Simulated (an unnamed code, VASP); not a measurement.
**One calculation of LiF, two programs**

Contents of POSCAR:

```
LiF
1.0
    0.0000000000      2.0140000000      2.0140000000
    2.2405750000      0.0000000000      2.0140000000
    2.2405750000      2.0140000000      0.0000000000
Li F
1 1
Direct
    0.0000000000      0.0000000000      0.0000000000
    0.5000000000      0.5000000000      0.5000000000
```

INCAR.step1

```
PREC = Accurate
ENCUT = 1490
ISMEAR = 0
SIGMA = 0.05
LREAL = False
LASPH = True
NELM = 120
NBANDS = 12
GGA = PE
ALGO = Normal
EDIFF = 1E-5
LWAVE = True
LCHARG = False
GGA_COMPAT = False
```

INCAR.step2

```
PREC = Accurate
ENCUT = 1490
EDIFF = 1E-6
ISMEAR = 0
SIGMA = 0.05
LREAL = False
LASPH = True
NELM = 120
ALGO = Normal
ISIF = 2
LWAVE = False
LCHARG = False
METAGGA = R2SCAN
LMIXTAU = True
NBANDS = 12
ISTART = 1
GGA_COMPAT = False
```

File KPOINTS:

```
regular mesh
0
Gamma
  10 10 10
```

Input for the unnamed code:

```yaml
crystal:
  lattice:
    - [0.0, 2.014, 2.014]
    - [2.240575, 0.0, 2.014]
    - [2.240575, 2.014, 0.0]
  atoms:
    - { symbol: Li, position: [0.0, 0.0, 0.0] }
    - { symbol: F, position: [0.5, 0.5, 0.5] }
basis:
  ecutwfc: 500
kpoints:
  mp_grid: { grid: [10, 10, 10] }
hamiltonian:
  xc: r2scan
scf:
  occupations: { method: gaussian, width: 0.05 }
output:
  forces: true
  stress: true
  eigenvalues: true
```

Change from the starting cell: strain +0.1125 x Voigt [1, 0, 0, 0, 0, 0], atoms carried along.

Alike in both runs: task single point; functional r2SCAN; k mesh 10 × 10 × 10; occupations gaussian, width 0.05 eV; no spin polarisation.

```csv
,VASP,unnamed code
version,VASP 6.6.1,unnamed code
potentials or method,"VASP PAW PBE potentials, release 64 (Li_sv, F_h)","scalar-relativistic, plane waves, PAW"
plane-wave cutoff (eV),1490,500
valence electrons in the cell,10,10
```

```tsv
	VASP	unnamed code	unnamed code less VASP
gap on the k mesh at the Fermi level (eV)	9.17	9.02	-0.155
least direct gap on the mesh (eV)	9.17	9.02	-0.155
pressure (GPa)	-7.7	-6.7	+0.97
traceless stress, the component that is largest in VASP (GPa)	-1.87	-1.93	-0.063
```

VASP's potentials were made for PBE, not for r2SCAN. The functional is the same, so the differences come from potentials, cutoffs and numerics.

Run times:

- unnamed code: 2.6 s of wall time on 1 thread of a virtual AMD Turin (Zen 5), started by `dft run input.yaml --threads 1 --pin off --max-ram 2560MiB --backend cpu --events-out ev --progress --plain --runs-dir out`.

Each time is that of a single run on a shared host, so it is rough. A run may also have computed things that aren't shown. The unnamed code was a development build. These times show the scale of the cost.
